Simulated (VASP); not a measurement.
# BP (F-43m) in VASP: further runs

Runs on BP. Level: LDA. Tasks: single point.

All numbers are computed with VASP 6.6.1; they aren't measurements. Logs are shortened: lines on timing, memory, paths and dates and some standing lists are left out, and cuts for length are marked.

### 1 The cell of the first run

Symmetry: F-43m, No. 216, cubic system. Conventional cell: a = 4.414 Å, b = 4.414 Å, c = 4.414 Å, α = 90.00°, β = 90.00°, γ = 90.00°. B (site symmetry -43m) has 4 P at 1.91 Å within 2.5 Å. P (site symmetry -43m) has 4 B at 1.91 Å within 2.5 Å.

### 2 Single point, LDA

File INCAR:

```
SYSTEM = BP
PREC     = Accurate       ! precision mode
ENCUT    = 500            ! plane-wave cutoff, eV
EDIFF    = 1E-6           ! SCF threshold, eV
ISMEAR   = 0              ! smearing method
SIGMA    = 0.01           ! smearing width, eV
LREAL    = .FALSE.        ! projectors in reciprocal space
LASPH    = .TRUE.         ! aspherical terms in the spheres
NELM     = 120            ! most SCF steps
ALGO     = Normal         ! electronic algorithm
ISIF     = 2              ! what is computed and relaxed
LWAVE    = .FALSE.        ! write WAVECAR
LCHARG   = .FALSE.        ! write CHGCAR
GGA      = CA             ! functional
NBANDS   = 11             ! bands
GGA_COMPAT= .FALSE.
```

File KPOINTS:

```
Automatic mesh
0
G
  8 8 8
  0 0 0
```

File POSCAR:

```
BP
1.0
    0.0000000000      2.2068040467      2.2068040467
    2.2068040467      0.0000000000      2.2068040467
    2.2068040467      2.2068040467      0.0000000000
B P
1 1
Direct
    0.0000000000      0.0000000000      0.0000000000
    0.2500000000      0.2500000000      0.2500000000
```

Potentials or basis: VASP PAW LDA potentials, release 64 (B, P).

Command:

```bash
$ cat potpaw_LDA.64/B/POTCAR potpaw_LDA.64/P/POTCAR > POTCAR
$ mpirun -np 1 vasp_std > vasp.out
```

OUTCAR:

```text
SYSTEM = BP
   PREC = Accurate
   ENCUT = 500
   EDIFF = 1E-6
   ISMEAR = 0
   LREAL = .FALSE.
   LASPH = .TRUE.
   NELM = 120
   ISIF = 2
   GGA = CA

 ion  position               nearest neighbor table
   1  0.000  0.000  0.000-   2 1.91   2 1.91   2 1.91   2 1.91
   2  0.250  0.250  0.250-   1 1.91   1 1.91   1 1.91   1 1.91

  LATTYP: Found a face centered cubic cell.
 ALAT       =     4.4136080934

  Lattice vectors:

 A1 = (   0.0000000000,   2.2068040467,   2.2068040467)
 A2 = (   2.2068040467,   0.0000000000,   2.2068040467)
 A3 = (   2.2068040467,   2.2068040467,   0.0000000000)

Analysis of symmetry for initial positions (statically):
=====================================================================
 Subroutine PRICEL returns:
 Original cell was already a primitive cell.

 Routine SETGRP: Setting up the symmetry group for a
 face centered cubic supercell.

 Subroutine GETGRP returns: Found 24 space group operations
 (whereof 24 operations were pure point group operations)
 out of a pool of 48 trial point group operations.

The static configuration has the point symmetry T_d .

Analysis of symmetry for dynamics (positions and initial velocities):
=====================================================================
 Subroutine PRICEL returns:
 Original cell was already a primitive cell.

 Routine SETGRP: Setting up the symmetry group for a
 face centered cubic supercell.

 Subroutine GETGRP returns: Found 24 space group operations
 (whereof 24 operations were pure point group operations)
 out of a pool of 48 trial point group operations.

The dynamic configuration has the point symmetry T_d .

 Subroutine INISYM returns: Found 24 space group operations
 (whereof 24 operations are pure point group operations),
 and found     1 'primitive' translations

----------------------------------------------------------------------------------------

                                     Primitive cell

  volume of cell :      21.4942

  direct lattice vectors                    reciprocal lattice vectors
     0.000000000  2.206804047  2.206804047    -0.226571997  0.226571997  0.226571997
     2.206804047  0.000000000  2.206804047     0.226571997 -0.226571997  0.226571997
     2.206804047  2.206804047  0.000000000     0.226571997  0.226571997 -0.226571997

  length of vectors
     3.120892212  3.120892212  3.120892212     0.392434210  0.392434210  0.392434210

  position of ions in fractional coordinates (direct lattice)
     0.000000000  0.000000000  0.000000000
     0.250000000  0.250000000  0.250000000

[... 85 lines left out ...]
   TEBEG  =    0.0;   TEEND  =   0.0 temperature during run
   PSTRESS=    0.0 pullay stress
   NELECT =       8.0000    total number of electrons
   NUPDOWN=      -1.0000    fix difference up-down
   EMIN   =  10.00;   EMAX   =-10.00  energy-range for DOS
   EFERMI =   0.00;   METHOD = LEGACY
   ISMEAR =     0;   SIGMA  =   0.01  broadening in eV -4-tet -1-fermi 0-gaus
   EFERMI_NEDOS =   21; number of points for ismear=-14 and -15
   IALGO  =     38    algorithm
   IMIX   =      4    mixing-type and parameters
     AMIX     =   0.40;   BMIX     =  1.00
     AMIX_MAG =   1.60;   BMIX_MAG =  1.00
  volume/ion in A,a.u.               =      10.75        72.53
  Fermi-wavevector in a.u.,A,eV,Ry     =   1.177600  2.225341 18.867761  1.386741
  Thomas-Fermi vector in A             =   2.313944
   LORBIT       =      0    0 simple, 1 ext, 2 COOP (PROOUT), +10 PAW based schemes
   GGA     = CA    functional components
   LHFCALC =     F    Hartree Fock is set to
   AEXX    =    0.0000 exact exchange contribution
   IVDW    =     0    specifies the selected vdW correction
   LEPSILON=     F    determine dielectric tensor
   LRPA    =     F    only Hartree local field effects (RPA)
 non-spin polarized calculation
 Gauss-broadening in eV      SIGMA  =   0.01
  energy-cutoff  :      500.00
  volume of cell :       21.49
 maximum number of plane-waves:       568
   NGX = 11   NGY = 11   NGZ = 11

 number of electron       8.0000000 magnetization

 Free energy of the ion-electron system (eV)
  ---------------------------------------------------
  ext. energy  EPLUGINS =         0.00000000
  ---------------------------------------------------
  free energy    TOTEN  =       -14.36302551 eV

  energy without entropy =      -14.36302551  energy(sigma->0) =      -14.36302551

 E-fermi :   8.4820     XC(G=0): -11.4352

 val. band max:        8.4296135410   @ k =   0.0000   0.0000   0.0000
 cond. band min:       9.5599427069   @ k =   0.3750   0.3750   0.0000
 fundamental gap:      1.1303291659
 Fermi energy:         8.4820338761

 k-point     1 :       0.0000    0.0000    0.0000
  band No.  band energies     occupation
      1      -7.7137      2.00000
      2       8.4296      2.00000
      3       8.4296      2.00000
      4       8.4296      2.00000
      5      11.9511      0.00000
      6      11.9511      0.00000
      7      11.9511      0.00000
      8      17.1012      0.00000
      9      20.3015      0.00000
     10      20.8641      0.00000
     11      20.8641      0.00000
[... 309 lines left out ...]
 k-point    24 :      -0.3750    0.2500    0.1250
  band No.  band energies     occupation
      1      -3.3474      2.00000
      2      -0.5136      2.00000
      3       3.6758      2.00000
      4       5.0690      2.00000
      5      12.5535      0.00000
      6      13.9024      0.00000
      7      17.2320      0.00000
      8      18.6480      0.00000
      9      19.2137      0.00000
     10      23.3528      0.00000
     11      25.8003      0.00000

 [... further k-points ...]

------------------------ aborting loop because EDIFF is reached ----------------------------------------

  FORCE on cell =-STRESS in cart. coord.  units (eV):
  Direction    XX          YY          ZZ          XY          YZ          ZX
  --------------------------------------------------------------------------------------
  -------------------------------------------------------------------------------------
  Total        1.3283136      1.3283136      1.3283136     -0.0000000      0.0000000     -0.0000000
  in kB       99.0124676     99.0124676     99.0124676     -0.0000000      0.0000000     -0.0000000
  external PRESSURE =      99.0124676 kB  Pullay stress =       0.0000000 kB

 VOLUME and BASIS-vectors are now :
 -----------------------------------------------------------------------------
  energy-cutoff  :      500.00
  volume of cell :       21.49
      direct lattice vectors                 reciprocal lattice vectors
     0.000000000  2.206804047  2.206804047    -0.226571997  0.226571997  0.226571997
     2.206804047  0.000000000  2.206804047     0.226571997 -0.226571997  0.226571997
     2.206804047  2.206804047  0.000000000     0.226571997  0.226571997 -0.226571997

 POSITION                                       TOTAL-FORCE (eV/Angst)
 -----------------------------------------------------------------------------------
      0.00000      0.00000      0.00000         0.000000      0.000000     -0.000000
      1.10340      1.10340      1.10340        -0.000000     -0.000000      0.000000
 -----------------------------------------------------------------------------------
    total drift:                                0.000000      0.000000      0.000000

  FREE ENERGIE OF THE ION-ELECTRON SYSTEM (eV)
  ---------------------------------------------------
  free  energy   TOTEN  =       -14.3630255128 eV

  energy  without entropy=      -14.3630255128  energy(sigma->0) =      -14.36302551
```

OSZICAR:

```text
N       E                     dE             d eps       ncg     rms          rms(c)
DAV:   1     0.698770695222E+01    0.69877E+01   -0.41091E+03   638   0.652E+02
DAV:   2    -0.148419406100E+02   -0.21830E+02   -0.21046E+02   851   0.108E+02
DAV:   3    -0.153944720762E+02   -0.55253E+00   -0.55146E+00   803   0.152E+01
DAV:   4    -0.153963440834E+02   -0.18720E-02   -0.18719E-02   741   0.104E+00
DAV:   5    -0.153963531710E+02   -0.90876E-05   -0.90875E-05   781   0.699E-02    0.828E+00
DAV:   6    -0.145190725915E+02    0.87728E+00   -0.18771E+00   722   0.615E+00    0.434E+00
DAV:   7    -0.143763445738E+02    0.14273E+00   -0.34727E-01   788   0.295E+00    0.138E+00
DAV:   8    -0.143629805646E+02    0.13364E-01   -0.34524E-02   739   0.103E+00    0.250E-01
DAV:   9    -0.143630302036E+02   -0.49639E-04   -0.80463E-04   734   0.203E-01    0.184E-01
DAV:  10    -0.143630238240E+02    0.63796E-05   -0.11974E-04   692   0.627E-02    0.365E-02
DAV:  11    -0.143630259821E+02   -0.21582E-05   -0.11268E-05   783   0.161E-02    0.486E-02
DAV:  12    -0.143630255128E+02    0.46937E-06   -0.27436E-06   488   0.730E-03
   1 F= -.14363026E+02 E0= -.14363026E+02  d E =-.384830E-16
```

It took 2.6 s on 1 thread of Intel Xeon 8481C, shared host; peak memory 0.12 GiB.

What came out:

```
Free energy            : -14.3630 eV
Pressure               : 9.9 GPa
Band gap on the k mesh : 1.13 eV (least direct gap 3.52 eV)
```

Caveat: the cell stands under pressure.

### 3 Single point, LDA

This run uses another cell than the first one, of 12.62 Å³/atom.

INCAR, as its differences from that of step 2:

```diff
@@ -13,3 +13,2 @@
 LCHARG   = .FALSE.        ! write CHGCAR
-GGA      = CA             ! functional
 NBANDS   = 11             ! bands
```

KPOINTS is that of step 2.

File POSCAR:

```
BP
1.0
    0.0000000000      2.3279612538      2.3279612538
    2.3279612538      0.0000000000      2.3279612538
    2.3279612538      2.3279612538      0.0000000000
B P
1 1
Direct
    0.0000000000      0.0000000000      0.0000000000
    0.2500000000      0.2500000000      0.2500000000
```

Potentials or basis: VASP PAW LDA potentials, release 64 (B, P).

Command:

```bash
$ cat potpaw_LDA.64/B/POTCAR potpaw_LDA.64/P/POTCAR > POTCAR
$ mpirun -np 1 vasp_std > vasp.out
```

OUTCAR:

```text
SYSTEM = BP
   PREC = Accurate
   ENCUT = 500
   EDIFF = 1E-6
   ISMEAR = 0
   LREAL = .FALSE.
   LASPH = .TRUE.
   NELM = 120
   ISIF = 2

 ion  position               nearest neighbor table
   1  0.000  0.000  0.000-   2 2.02   2 2.02   2 2.02   2 2.02
   2  0.250  0.250  0.250-   1 2.02   1 2.02   1 2.02   1 2.02

  LATTYP: Found a face centered cubic cell.
 ALAT       =     4.6559225076

  Lattice vectors:

 A1 = (   0.0000000000,   2.3279612538,   2.3279612538)
 A2 = (   2.3279612538,   0.0000000000,   2.3279612538)
 A3 = (   2.3279612538,   2.3279612538,   0.0000000000)

[... 520 lines left out ...]

  FORCE on cell =-STRESS in cart. coord.  units (eV):
  Direction    XX          YY          ZZ          XY          YZ          ZX
  --------------------------------------------------------------------------------------
  -------------------------------------------------------------------------------------
  Total       -2.4495791     -2.4495791     -2.4495791     -0.0000000      0.0000000     -0.0000000
  in kB     -155.5409758   -155.5409758   -155.5409758     -0.0000000      0.0000000     -0.0000000
  external PRESSURE =    -155.5409758 kB  Pullay stress =       0.0000000 kB

 VOLUME and BASIS-vectors are now :
 -----------------------------------------------------------------------------
  energy-cutoff  :      500.00
  volume of cell :       25.23
      direct lattice vectors                 reciprocal lattice vectors
     0.000000000  2.327961254  2.327961254    -0.214780207  0.214780207  0.214780207
     2.327961254  0.000000000  2.327961254     0.214780207 -0.214780207  0.214780207
     2.327961254  2.327961254  0.000000000     0.214780207  0.214780207 -0.214780207

 POSITION                                       TOTAL-FORCE (eV/Angst)
 -----------------------------------------------------------------------------------
      0.00000      0.00000      0.00000        -0.000000      0.000000      0.000000
      1.16398      1.16398      1.16398         0.000000     -0.000000     -0.000000
 -----------------------------------------------------------------------------------
    total drift:                                0.000000      0.000000      0.000000

  FREE ENERGIE OF THE ION-ELECTRON SYSTEM (eV)
  ---------------------------------------------------
  free  energy   TOTEN  =       -14.2601075016 eV

  energy  without entropy=      -14.2601075016  energy(sigma->0) =      -14.26010750
```

OSZICAR:

```text
N       E                     dE             d eps       ncg     rms          rms(c)
DAV:   1     0.609530376297E+01    0.60953E+01   -0.38611E+03   638   0.634E+02
DAV:   2    -0.143557043085E+02   -0.20451E+02   -0.19577E+02   878   0.103E+02
DAV:   3    -0.149169807604E+02   -0.56128E+00   -0.56023E+00   810   0.152E+01
DAV:   4    -0.149194895711E+02   -0.25088E-02   -0.25084E-02   727   0.122E+00
DAV:   5    -0.149195056260E+02   -0.16055E-04   -0.16055E-04   774   0.979E-02    0.655E+00
DAV:   6    -0.143611782421E+02    0.55833E+00   -0.13669E+00   719   0.477E+00    0.347E+00
DAV:   7    -0.142720158240E+02    0.89162E-01   -0.17888E-01   782   0.214E+00    0.120E+00
DAV:   8    -0.142600731814E+02    0.11943E-01   -0.27754E-02   731   0.864E-01    0.187E-01
DAV:   9    -0.142601057944E+02   -0.32613E-04   -0.80890E-04   713   0.189E-01    0.120E-01
DAV:  10    -0.142601057204E+02    0.74063E-07   -0.12851E-04   680   0.647E-02    0.306E-02
DAV:  11    -0.142601079906E+02   -0.22703E-05   -0.46405E-06   790   0.119E-02    0.315E-02
DAV:  12    -0.142601075016E+02    0.48907E-06   -0.22422E-06   399   0.606E-03
   1 F= -.14260108E+02 E0= -.14260108E+02  d E =-.124998E-72
```

stdout:

```text
POSCAR found type information on POSCAR B P
 POSCAR found :  2 types and       2 ions
 scaLAPACK will be used
 LDA part: xc-table for (Slater(with rela. corr.)+CA(PZ))
 , standard interpolation
 POSCAR, INCAR and KPOINTS ok, starting setup
 FFT: planning ... GRIDC
 FFT: planning ... GRID_SOFT
 FFT: planning ... GRID
 WAVECAR not read
 entering main loop
```

Run time: 3.3 s. Hardware: 1 thread of Intel Xeon 8481C, shared host; peak memory 0.12 GiB.

Results:

```yaml
Free_energy: -14.2601 eV
Pressure: -15.6 GPa
Band_gap_on_the_k_mesh: 1.29 eV (least direct gap 3.27 eV)
```

Caveat: the cell stands under tension.
